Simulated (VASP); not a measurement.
Input of a VASP 6.6.1 run:

INCAR

```
SYSTEM = Ni
PREC     = Accurate       ! precision mode
ENCUT    = 600            ! plane-wave cutoff, eV
EDIFF    = 1E-7           ! SCF threshold, eV
ISMEAR   = -1             ! smearing method
SIGMA    = 0.05           ! smearing width, eV
LREAL    = .FALSE.        ! projectors in reciprocal space
LASPH    = .TRUE.         ! aspherical terms in the spheres
NELM     = 150            ! most SCF steps
ALGO     = Normal         ! electronic algorithm
ISIF     = 3              ! what is computed and relaxed
LWAVE    = .FALSE.        ! write WAVECAR
LCHARG   = .FALSE.        ! write CHGCAR
ISPIN    = 2              ! spin polarisation
MAGMOM   = 1 1            ! initial moments
LORBIT   = 11             ! projections on sites
LMAXMIX  = 4              ! l up to which the mixer works
IBRION   = 2              ! ionic algorithm
NSW      = 60             ! ionic steps
EDIFFG   = -0.005         ! ionic threshold
PSTRESS  = 3900.0
```

Contents of KPOINTS:

```
regular mesh
0
G
  21 21 12
  0 0 0
```

Contents of POSCAR:

```
Ni
1.0
    2.0634584588      0.0000000000      0.0000000000
   -1.0317292294      1.7870074449      0.0000000000
    0.0000000000      0.0000000000      3.3428027032
Ni
2
Direct
    0.3333333333      0.6666666667      0.2500000000
    0.6666666667      0.3333333333      0.7500000000
```

Potentials or basis: VASP PAW LDA potentials, release 64 (Ni).

Launch:

```bash
$ cat potpaw_LDA.64/Ni/POTCAR > POTCAR
$ mpirun -np 1 vasp_std > vasp.out
```

Problem. Estimate the relaxed volume.

Solution. 6.18 Å³/atom.

Problem. What does it give for the relaxed cell?

Solution. a = 2.056 Å, b = 2.056 Å, c = 3.379 Å, α = 90.00°, β = 90.00°, γ = 120.00°.

Problem. Estimate the net moment.

Solution. 0.82 μB per cell.

Stress tensor (GPa, compression positive):
```
390.11   0.00   0.00
  0.00 390.11   0.00
  0.00   0.00 390.02
```

Caveat: the cell is relaxed towards a set pressure, so the run minimises the enthalpy, not the energy.

Run time: the LDA cell relaxation behind this (2 atoms in its input) took 4 min of wall time on one MPI rank of Intel Xeon 6975P-C (Granite Rapids). The host was shared, so the time is rough.
